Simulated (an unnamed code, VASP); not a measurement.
One calculation of C, two programs

Contents of INCAR:

```
SYSTEM = C
PREC     = Accurate       ! precision mode
ENCUT    = 1300           ! plane-wave cutoff, eV
EDIFF    = 1E-6           ! SCF threshold, eV
ISMEAR   = 0              ! smearing method
SIGMA    = 0.05           ! smearing width, eV
LREAL    = .FALSE.        ! projectors in reciprocal space
LASPH    = .TRUE.         ! aspherical terms in the spheres
NELM     = 120            ! most SCF steps
ALGO     = Normal         ! electronic algorithm
ISIF     = 2              ! what is computed and relaxed
LWAVE    = .FALSE.        ! write WAVECAR
LCHARG   = .FALSE.        ! write CHGCAR
NBANDS   = 26             ! bands
GGA_COMPAT= .FALSE.
```

KPOINTS

```
regular mesh
0
G
  12 12 4
  0 0 0
```

The input POSCAR:

```
C
1.0
    2.4314921993      0.0000000000      0.0000000000
   -1.2157460996      2.1057340137      0.0000000000
    0.0000000000      0.0000000000      8.5978723127
C
8
Direct
    0.0000000000      0.0000000000      0.0987800240
    0.0000000000      0.0000000000      0.5987800240
    0.0000000000      0.0000000000      0.4012199760
    0.0000000000      0.0000000000      0.9012199760
    0.3333333333      0.6666666667      0.1510010552
    0.6666666667      0.3333333333      0.6510010552
    0.3333333333      0.6666666667      0.3489989448
    0.6666666667      0.3333333333      0.8489989448
```

Input for the unnamed code:

```yaml
crystal:
  lattice:
    - [2.4314921993, 0.0, 0.0]
    - [-1.2157460996, 2.1057340137, 0.0]
    - [0.0, 0.0, 8.5978723127]
  atoms:
    - { symbol: C, position: [0.0, 0.0, 0.098780024] }
    - { symbol: C, position: [0.0, 0.0, 0.598780024] }
    - { symbol: C, position: [0.0, 0.0, 0.401219976] }
    - { symbol: C, position: [0.0, 0.0, 0.901219976] }
    - { symbol: C, position: [0.3333333333, 0.6666666667, 0.1510010552] }
    - { symbol: C, position: [0.6666666667, 0.3333333333, 0.6510010552] }
    - { symbol: C, position: [0.3333333333, 0.6666666667, 0.3489989448] }
    - { symbol: C, position: [0.6666666667, 0.3333333333, 0.8489989448] }
basis:
  ecutwfc: 520.0
kpoints:
  mp_grid: { grid: [12, 12, 4] }
hamiltonian:
  xc: lda
  pseudopotentials: { kind: paw, paw: { folder: soft_1 } }
scf:
  occupations: { method: gaussian, width: 0.05 }
output:
  forces: true
  stress: true
  eigenvalues: true
```

Change from the starting cell: mode 21 frozen in at +0.048 Å, strain +e along z and -e/2 along x and y +0.0467.

Alike in both runs: task single point; functional LDA; k mesh 12 × 12 × 4; occupations gaussian, width 0.05 eV; no spin polarisation.

```csv
,VASP,unnamed code
version,VASP 6.6.1,unnamed code
potentials or method,"VASP PAW LDA potentials, release 64 (C_h)","scalar-relativistic, plane waves, PAW"
plane-wave cutoff (eV),1300,520
valence electrons in the cell,32,32
```

The unnamed code gave:

- gap on the k mesh at the Fermi level (eV): 1.15
- least direct gap on the mesh (eV): 1.15
- pressure (GPa): 11.5
- traceless stress, the component that is largest in VASP (GPa): -48.56
- rms of the force components (eV/Å): 1.294

What did VASP give for the same quantities?

gap on the k mesh at the Fermi level (eV): 1.16; least direct gap on the mesh (eV): 1.16; pressure (GPa): 12.5; traceless stress, the component that is largest in VASP (GPa): -48.92; rms of the force components (eV/Å): 1.305.

The unnamed code warns that its potentials were made for another functional, while VASP's fit it. LDA's correlation is that of Perdew and Zunger in VASP and of Perdew and Wang (1992) in the unnamed code. Atom by atom the forces differ by 0.011 eV/Å (rms over components).

How long it took:

- unnamed code: 4.2 s of wall time on 2 threads of an Arm Neoverse N1, started by `dft run input.yaml --threads 2 --pin off --max-ram 4096MiB --backend cpu --events-out ev --progress --plain --runs-dir out`.

Each run was timed once on a host shared with other jobs, which can slow it. A run may also have computed things that aren't shown. The unnamed code was a development build.
